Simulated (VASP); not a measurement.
# In2CuO4 (P1) in VASP: single point with PBE

Aim: the single point of In2CuO4 with PBE.

All numbers are computed with VASP 6.6.1; they aren't measurements. Logs are shortened: lines on timing, memory, paths and dates and some standing lists are left out, and cuts for length are marked.

**1. The cell of the first run**

The typed cell holds 7 atoms: a = 6.738 Å, b = 6.844 Å, c = 6.520 Å, α = 146.67°, β = 144.65°, γ = 47.95°.

**2. Single point, PBE**

INCAR reads:

```
PREC = Accurate
ENCUT = 600
EDIFF = 1E-6
ISMEAR = -1
SIGMA = 0.15
LREAL = F
LASPH = T
NELM = 120
ALGO = Normal
ISIF = 2
LWAVE = F
LCHARG = F
GGA = PE
NBANDS = 40
GGA_COMPAT = F
```

KPOINTS reads:

```
Automatic mesh
0
Gamma
  2 2 3
  0.5 0.5 0
```

POSCAR reads:

```
In2CuO4
1.0
   -1.2359046342      6.5718968404     -0.8260342454
    2.3430397709      5.5487114230      3.2495228353
    1.4980001329     -5.5560239770     -3.0662441367
Cu O In
1 4 2
Direct
    0.7705180000      0.0170440000      0.8716510000
    1.2996410000     -0.0305040000      1.3178360000
    0.8058140000      0.5368140000      1.3862960000
    1.5027490000      0.2501370000      1.3262260000
    1.0578680000      0.7766170000      1.3615550000
    1.1365250000      0.4085790000      0.8784570000
    1.4681930000      0.6624750000      0.8729830000
```

Potentials or basis: VASP PAW PBE potentials, release 64 (Cu, O, In_d).

Command:

```console
cat potpaw_PBE.64/Cu/POTCAR potpaw_PBE.64/O/POTCAR potpaw_PBE.64/In_d/POTCAR > POTCAR
mpirun -np 1 vasp_std > vasp.out
```

OUTCAR:

```text
PREC = Accurate
   ENCUT = 600
   EDIFF = 1E-6
   ISMEAR = -1
   LREAL = F
   LASPH = T
   NELM = 120
   ISIF = 2
   GGA = PE

 ion  position               nearest neighbor table
   1  0.771  0.017  0.872-   3 1.92   3 1.96   2 1.99   2 2.10   6 3.07   6 3.13   6 3.19   7 3.32
                             6 3.34   7 3.40
   2  0.300  0.969  0.318-   1 1.99   1 2.10   7 2.47   6 2.51   6 2.72   7 2.95
   3  0.806  0.537  0.386-   1 1.92   1 1.96   6 2.54   7 2.62   6 2.86   7 2.86
   4  0.503  0.250  0.326-   7 2.10   7 2.29   6 2.40   6 2.64
   5  0.058  0.777  0.362-   6 2.06   7 2.41   7 2.43   6 2.48
   6  0.137  0.409  0.878-   5 2.06   4 2.40   5 2.48   2 2.51   3 2.54   4 2.64   2 2.72   3 2.86
                             1 3.07   1 3.13   1 3.19   1 3.34   7 3.56   7 3.58   7 3.67   7 3.95
   7  0.468  0.662  0.873-   4 2.10   4 2.29   5 2.41   5 2.43   2 2.47   3 2.62   3 2.86   2 2.95
                             1 3.32   1 3.40   6 3.56   6 3.58   6 3.67   6 3.95   6 4.00

  LATTYP: Found a triclinic cell.
 ALAT       =     4.0311937102
 B/A-ratio  =     1.3692207099
 C/A-ratio  =     1.7592308377
 COS(alpha) =     0.0003254543
 COS(beta)  =     0.3446626479
 COS(gamma) =     0.7174924743

  Lattice vectors:

 A1 = (   0.2620954987,   1.0158728634,  -3.8922783821)
 A2 = (  -3.5789444051,   1.0231854174,  -4.0755570807)
 A3 = (   2.6051352696,   6.5645842864,  -0.6427555468)

Analysis of symmetry for initial positions (statically):
=====================================================================
 Subroutine PRICEL returns:
 Original cell was already a primitive cell.

 Routine SETGRP: Setting up the symmetry group for a
 triclinic supercell.

 Subroutine GETGRP returns: Found  1 space group operations
 (whereof  1 operations were pure point group operations)
 out of a pool of  2 trial point group operations.

The static configuration has the point symmetry C_1 .

Analysis of symmetry for dynamics (positions and initial velocities):
=====================================================================
 Subroutine PRICEL returns:
 Original cell was already a primitive cell.

 Routine SETGRP: Setting up the symmetry group for a
 triclinic supercell.

 Subroutine GETGRP returns: Found  1 space group operations
 (whereof  1 operations were pure point group operations)
 out of a pool of  2 trial point group operations.

The dynamic configuration has the point symmetry C_1 .

 Subroutine INISYM returns: Found  1 space group operations
 (whereof  1 operations are pure point group operations),
 and found     1 'primitive' translations

----------------------------------------------------------------------------------------

                                     Primitive cell

  volume of cell :      95.5383

  direct lattice vectors                    reciprocal lattice vectors
    -1.235904634  6.571896840 -0.826034245     0.010893252  0.126149575 -0.223260752
     2.343039771  5.548711423  3.249522835     0.258959002  0.052617474  0.031170600
     1.498000133 -5.556023977 -3.066244137     0.271503166  0.021778375 -0.232952552

  length of vectors
     6.737924081  6.843787875  6.520372684     0.256666596  0.266082637  0.358406415

  position of ions in fractional coordinates (direct lattice)
     0.770518000  0.017044000  0.871651000
     0.299641000  0.969496000  0.317836000
     0.805814000  0.536814000  0.386296000
     0.502749000  0.250137000  0.326226000
     0.057868000  0.776617000  0.361555000
     0.136525000  0.408579000  0.878457000
     0.468193000  0.662475000  0.872983000

  ion indices of the primitive-cell ions
   primitive index   ion index
                 1           1
                 2           2
                 3           3
                 4           4
                 5           5
                 6           6
                 7           7

----------------------------------------------------------------------------------------

 KPOINTS: Automatic mesh

Automatic generation of k-mesh.
 Grid dimensions read from file:
 generate k-points for:    2    2    3

 Generating k-lattice:

  Cartesian coordinates                     Fractional coordinates (reciprocal lattice)
     0.005446626  0.063074788 -0.111630376     0.500000000  0.000000000  0.000000000
     0.129479501  0.026308737  0.015585300     0.000000000  0.500000000  0.000000000
     0.090501055  0.007259458 -0.077650851    -0.000000000  0.000000000  0.333333333

  Length of vectors
     0.128333298  0.133041319  0.119468805

  Shift w.r.t. Gamma in fractional coordinates (k-lattice)
     0.500000000  0.500000000  0.000000000

 Subroutine IBZKPT returns following result:
 ===========================================

 Found      6 irreducible k-points:

 Following reciprocal coordinates:
            Coordinates               Weight
  0.250000  0.250000  0.000000      2.000000
 -0.250000  0.250000 -0.000000      2.000000
  0.250000  0.250000  0.333333      2.000000
 -0.250000  0.250000  0.333333      2.000000
  0.250000 -0.250000  0.333333      2.000000
 -0.250000 -0.250000  0.333333      2.000000
   k-points           NKPTS =      6   k-points in BZ     NKDIM =      6   number of bands    NBANDS=     40
   number of dos      NEDOS =    301   number of ions     NIONS =      7
   total plane-waves  NPLWV = 163296
   dimension x,y,z NGX =    54 NGY =   56 NGZ =   54
   dimension x,y,z NGXF=   108 NGYF=  112 NGZF=  108
   ions per type =               1   4   2
   NGX,Y,Z   is equivalent  to a cutoff of  13.32, 13.60, 13.77 a.u.
   NGXF,Y,Z  is equivalent  to a cutoff of  26.65, 27.21, 27.54 a.u.
 SYSTEM =  unknown system
   PREC   = accura    normal or accurate (medium, high low for compatibility)
   ISTART =      0    job   : 0-new  1-cont  2-samecut
   ICHARG =      2    charge: 1-file 2-atom 10-const
   ISPIN  =      1    spin polarized calculation?
   LNONCOLLINEAR =      F non collinear calculations
   LSORBIT =      F    spin-orbit coupling
   LASPH  =      T    aspherical Exc in radial PAW
   ENCUT  =  600.0 eV  44.10 Ry    6.64 a.u.  13.46 13.67 13.02*2*pi/ulx,y,z
   NELM   =    120;   NELMIN=  2; NELMDL= -5     # of ELM steps
   EDIFF  = 0.1E-05   stopping-criterion for ELM
   LREAL  =      F    real-space projection
   EDIFFG = 0.1E-04   stopping-criterion for IOM
   NSW    =      0    number of steps for IOM
   IBRION =     -1    ionic relax: 0-MD 1-quasi-New 2-CG
   NFREE  =      0    steps in history (QN), initial steepest desc. (CG)
   ISIF   =      2    stress and relaxation
   ISYM   =      2    0-nonsym 1-usesym 2-fastsym
   POTIM  = 0.5000    time-step for ionic-motion
   TEBEG  =    0.0;   TEEND  =   0.0 temperature during run
   PSTRESS=    0.0 pullay stress
   NELECT =      61.0000    total number of electrons
   NUPDOWN=      -1.0000    fix difference up-down
   EMIN   =  10.00;   EMAX   =-10.00  energy-range for DOS
   EFERMI =   0.00;   METHOD = LEGACY
   ISMEAR =    -1;   SIGMA  =   0.15  broadening in eV -4-tet -1-fermi 0-gaus
   EFERMI_NEDOS =   21; number of points for ismear=-14 and -15
   IALGO  =     38    algorithm
   IMIX   =      4    mixing-type and parameters
     AMIX     =   0.40;   BMIX     =  1.00
     AMIX_MAG =   1.60;   BMIX_MAG =  1.00
  volume/ion in A,a.u.               =      13.65        92.10
  Fermi-wavevector in a.u.,A,eV,Ry     =   1.409696  2.663940 27.038095  1.987244
  Thomas-Fermi vector in A             =   2.531726
   LORBIT       =      0    0 simple, 1 ext, 2 COOP (PROOUT), +10 PAW based schemes
   GGA     = PE    functional components
   LHFCALC =     F    Hartree Fock is set to
   AEXX    =    0.0000 exact exchange contribution
   IVDW    =     0    specifies the selected vdW correction
   LEPSILON=     F    determine dielectric tensor
   LRPA    =     F    only Hartree local field effects (RPA)
 non-spin polarized calculation
  energy-cutoff  :      600.00
  volume of cell :       95.54
 maximum number of plane-waves:      3196
 NGX is ok and might be reduce to    54

 number of electron      60.9999995 magnetization

 Free energy of the ion-electron system (eV)
  ---------------------------------------------------
  ext. energy  EPLUGINS =         0.00000000
  ---------------------------------------------------
  free energy    TOTEN  =       -34.91605421 eV

  energy without entropy =      -34.81407682  energy(sigma->0) =      -34.86506552

 E-fermi :   5.1047     XC(G=0): -10.7453

 val. band max:        4.7801832173   @ k =   0.2500  -0.2500   0.3333
 cond. band min:       5.3901173029   @ k =  -0.2500   0.2500  -0.0000
 fundamental gap:      0.6099340857
 Fermi energy:         5.1046687990

 k-point     1 :       0.2500    0.2500    0.0000
  band No.  band energies     occupation
      1     -12.9011      2.00000
      2     -12.3159      2.00000
      3     -12.1386      2.00000
      4     -11.8535      2.00000
      5      -8.7800      2.00000
      6      -8.7562      2.00000
[... 32 lines left out ...]
     39      13.4551      0.00000
     40      14.8519      0.00000

 k-point     2 :      -0.2500    0.2500   -0.0000
  band No.  band energies     occupation
      1     -12.8808      2.00000
      2     -12.2975      2.00000
      3     -12.1567      2.00000
      4     -11.8832      2.00000
      5      -8.7816      2.00000
      6      -8.7571      2.00000
[... 32 lines left out ...]
     39      13.8463      0.00000
     40      14.7536      0.00000

 k-point     3 :       0.2500    0.2500    0.3333
  band No.  band energies     occupation
      1     -12.5335      2.00000
      2     -12.3289      2.00000
      3     -12.1361      2.00000
      4     -11.9697      2.00000
      5      -8.7991      2.00000
      6      -8.7498      2.00000
[... 32 lines left out ...]
     39      13.6641      0.00000
     40      14.8755      0.00000

 k-point     4 :      -0.2500    0.2500    0.3333
  band No.  band energies     occupation
      1     -12.7714      2.00000
      2     -12.2551      2.00000
      3     -12.1784      2.00000
      4     -11.9385      2.00000
      5      -8.8025      2.00000
      6      -8.7934      2.00000
[... 32 lines left out ...]
     39      14.4945      0.00000
     40      14.8777      0.00000

 k-point     5 :       0.2500   -0.2500    0.3333
  band No.  band energies     occupation
      1     -12.7576      2.00000
      2     -12.4297      2.00000
      3     -12.2546      2.00000
      4     -11.8821      2.00000
      5      -8.7788      2.00000
      6      -8.7506      2.00000
[... 32 lines left out ...]
     39      14.4913      0.00000
     40      15.2179      0.00000

 k-point     6 :      -0.2500   -0.2500    0.3333
  band No.  band energies     occupation
      1     -13.1952      2.00000
      2     -12.4950      2.00000
      3     -12.0703      2.00000
      4     -11.6296      2.00000
      5      -8.8121      2.00000
      6      -8.7643      2.00000
[... 32 lines left out ...]
     39      13.6582      0.00000
     40      14.5014      0.00000

------------------------ aborting loop because EDIFF is reached ----------------------------------------

  FORCE on cell =-STRESS in cart. coord.  units (eV):
  Direction    XX          YY          ZZ          XY          YZ          ZX
  --------------------------------------------------------------------------------------
  -------------------------------------------------------------------------------------
  Total       -4.5607507     -8.2568217     -5.6791932     -2.1046259     -1.1534722      0.3007507
  in kB      -76.4837801   -138.4668836    -95.2400596    -35.2945721    -19.3437264      5.0435892
  external PRESSURE =    -103.3969078 kB  Pullay stress =       0.0000000 kB

 VOLUME and BASIS-vectors are now :
 -----------------------------------------------------------------------------
  energy-cutoff  :      600.00
  volume of cell :       95.54
      direct lattice vectors                 reciprocal lattice vectors
    -1.235904634  6.571896840 -0.826034245     0.010893252  0.126149575 -0.223260752
     2.343039771  5.548711423  3.249522835     0.258959002  0.052617474  0.031170600
     1.498000133 -5.556023977 -3.066244137     0.271503166  0.021778375 -0.232952552

 POSITION                                       TOTAL-FORCE (eV/Angst)
 -----------------------------------------------------------------------------------
      0.39338      0.31542     -3.25378         0.027021      0.721399     -0.178786
      2.37736      5.58276      1.92832         0.154088     -0.419656      0.193189
      0.84054      6.12808     -0.10572        -0.934316     -0.254290     -0.171428
      0.45342      2.87943     -0.60275        -0.330470      0.392184     -0.471157
      2.28973      2.68072      1.36722         0.945149     -0.403156      0.612133
      2.10451     -1.71641     -1.47865        -1.138016     -0.694409     -0.318694
      2.28129      1.90248     -0.91079         1.276543      0.657927      0.334743
 -----------------------------------------------------------------------------------
    total drift:                               -0.000268      0.000187      0.000187

  FREE ENERGIE OF THE ION-ELECTRON SYSTEM (eV)
  ---------------------------------------------------
  free  energy   TOTEN  =       -34.9160542119 eV

  energy  without entropy=      -34.8140768191  energy(sigma->0) =      -34.86506552
```

Run time: 2.9 min. Hardware: 1 thread of Intel Xeon 8481C, shared host; peak memory 0.38 GiB.

What came out:

- Free energy: -34.9161 eV
- Pressure: -10.3 GPa
- Largest force: 1.475 eV/Å
- Band gap on the k mesh: zero (an odd number of electrons rules out a gap without spin polarisation)

Forces on the atoms (eV/Å):
```
Cu   0.027  0.721 -0.179
O    0.154 -0.420  0.193
O   -0.934 -0.254 -0.171
O   -0.330  0.392 -0.471
O    0.945 -0.403  0.612
In  -1.138 -0.694 -0.319
In   1.277  0.658  0.335
```

Levels at points of the mesh, in eV from the Fermi level:
| k point | band 28 | band 29 | band 30 | band 31 | band 32 | band 33 |
| --- | --- | --- | --- | --- | --- | --- |
| (0.25, 0.25, 0.00) | -1.44 | -1.17 | -0.57 | 0.30 | 1.45 | 3.08 |

Caveat: the k points lie up to 0.67 Å⁻¹ apart, too coarse for converged energies and pressures of a metal; spin-orbit coupling is left out, which moves the levels of the heavy elements; an odd number of electrons without spin polarisation forces a metal; a magnetic or distorted state may lie lower; semilocal functionals often make such compounds metallic where correlation or magnetic order opens a gap, which also shifts bond lengths. With open d or f shells a metallic result of PBE can be an artefact of self-interaction; +U or a hybrid may open a gap.

The gap in the log of VASP goes by the Fermi energy; the results here count the filled bands.